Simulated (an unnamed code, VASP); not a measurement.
## CdH2 in VASP and in the unnamed code

POSCAR

```
CdH2
1.0
    0.0000000000      2.5271675656      2.5271675656
    2.5271675656      0.0000000000      2.5271675656
    2.5271675656      2.5271675656      0.0000000000
Cd H
1 2
Direct
    0.0000000000      0.0000000000      0.0000000000
    0.2500000000      0.2500000000      0.2500000000
    0.7500000000      0.7500000000      0.7500000000
```

File INCAR.step1:

```
SYSTEM = CdH2
PREC = Accurate
ENCUT = 550
ISMEAR = 0
SIGMA = 0.2
LREAL = .FALSE.
LASPH = .TRUE.
NELM = 120
NBANDS = 14
GGA = PE
ALGO = Normal
EDIFF = 1E-5
LWAVE = .TRUE.
LCHARG = .FALSE.
GGA_COMPAT = .FALSE.
```

Contents of INCAR.step2:

```
SYSTEM = CdH2
PREC = Accurate
ENCUT = 550
EDIFF = 1E-6
ISMEAR = 0
SIGMA = 0.2
LREAL = .FALSE.
LASPH = .TRUE.
NELM = 120
ALGO = Normal
ISIF = 2
LWAVE = .FALSE.
LCHARG = .TRUE.
METAGGA = R2SCAN
LMIXTAU = .TRUE.
LELF = .TRUE.
LVHAR = .TRUE.
NBANDS = 14
ISTART = 1
GGA_COMPAT = .FALSE.
```

File KPOINTS:

```
Automatic mesh
0
G
  6 6 6
  0 0 0
```

Input for the unnamed code:

```yaml
crystal:
  lattice:
    - [0.0, 2.5271675656, 2.5271675656]
    - [2.5271675656, 0.0, 2.5271675656]
    - [2.5271675656, 2.5271675656, 0.0]
  atoms:
    - { symbol: Cd, position: [0.0, 0.0, 0.0] }
    - { symbol: H, position: [0.25, 0.25, 0.25] }
    - { symbol: H, position: [0.75, 0.75, 0.75] }
kpoints:
  mp_grid: { grid: [6, 6, 6] }
hamiltonian:
  xc: r2scan
scf:
  occupations: { method: gaussian, width: 0.2 }
  n_extra_bands: 4
output:
  forces: true
  stress: true
  eigenvalues: true
```

Alike in both runs: task single point; functional r2SCAN; k mesh 6 × 6 × 6; occupations gaussian, width 0.2 eV; no spin polarisation.

|  | VASP | unnamed code |
| --- | --- | --- |
| version | VASP 6.6.1 | unnamed code |
| potentials or method | VASP PAW PBE potentials, release 64 (Cd, H) | plane waves |
| plane-wave cutoff (eV) | 550 | 500 |
| valence electrons in the cell | 14 | 22 |

The unnamed code gave:

| Item | Value |
| --- | --- |
| pressure (GPa) | -0.1 |

Which values does VASP return?

Pressure (GPa): 0.3.

VASP's potentials were made for PBE, not for r2SCAN. VASP's potentials hold 14 valence electrons a cell and the unnamed code's 22, so a difference there can come from the potentials and not from the codes.

Run times:

- unnamed code: 0.73 s of wall time on 4 threads of an Arm Neoverse V1, started by `dft run input.yaml --threads 4 --pin off --max-ram 3686MiB --backend cpu --events-out ev --progress --plain --runs-dir out`.

Each run was timed once on a host shared with other jobs, which can slow it. A run may also have computed things that aren't shown. The unnamed code was a development build.
